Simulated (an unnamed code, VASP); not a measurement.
One calculation of TiH5, two programs

```xyz
6
Lattice="3.9930 0.0000 0.0000 -1.9965 3.4581 0.0000 0.0000 0.0000 3.7242" Properties=species:S:1:pos:R:3 pbc="T T T"
Ti    0.0000    0.0000    0.0000
H     2.6353    0.0000    1.8621
H     1.9965    1.1527    0.0000
H     0.6789    1.1758    1.8621
H    -1.3177    2.2822    1.8621
H     0.0000    2.3054    0.0000
```

Change from the starting cell: species swapped into the MgPt5 type (P-62m, No. 189).

Alike in both runs: task relaxation of cell and atoms; functional PBE; k mesh 6 × 6 × 6; occupations gaussian, width 0.1 eV; no spin polarisation.

|  | VASP | unnamed code |
| --- | --- | --- |
| version | VASP 6.6.1 | unnamed code |
| potentials or method | VASP PAW PBE potentials, release 64 (Ti_sv, H), cutoff 600 eV | scalar-relativistic, plane waves, PAW |
| valence electrons in the cell | 17 | 17 |

|  | VASP | unnamed code | unnamed code less VASP |
| --- | --- | --- | --- |
| gap on the k mesh at the Fermi level, each at its own relaxed structure (eV) | none | none | - |
| relaxed volume (Å³/atom) | 5.29 | 5.29 | -0.006 |
| relaxed cell length with the largest relative difference (Å) | 3.446 | 3.443 | -0.0032 |

A gap of «none» marks a metal or a gap that the smearing closes.

Noted on VASP's run: the volume moved by over 15 %.

How long it took:

|  | VASP | unnamed code |
| --- | --- | --- |
| wall time | not given | 18 s |
| run on | 1 core | 1 thread |
| processor | Intel Xeon Platinum 8488C (Sapphire Rapids) | Arm Neoverse V2 |
| launch command | `mpirun -np 1 vasp_std > vasp.out` | `dft run input.yaml --threads 1 --pin off --max-ram 2048MiB --backend cpu --events-out ev --progress --plain --runs-dir out` |

Each run was timed once on a shared host, so it is rough. The unnamed code's time covers its whole relaxation, of 11 steps. The unnamed code was a development build.
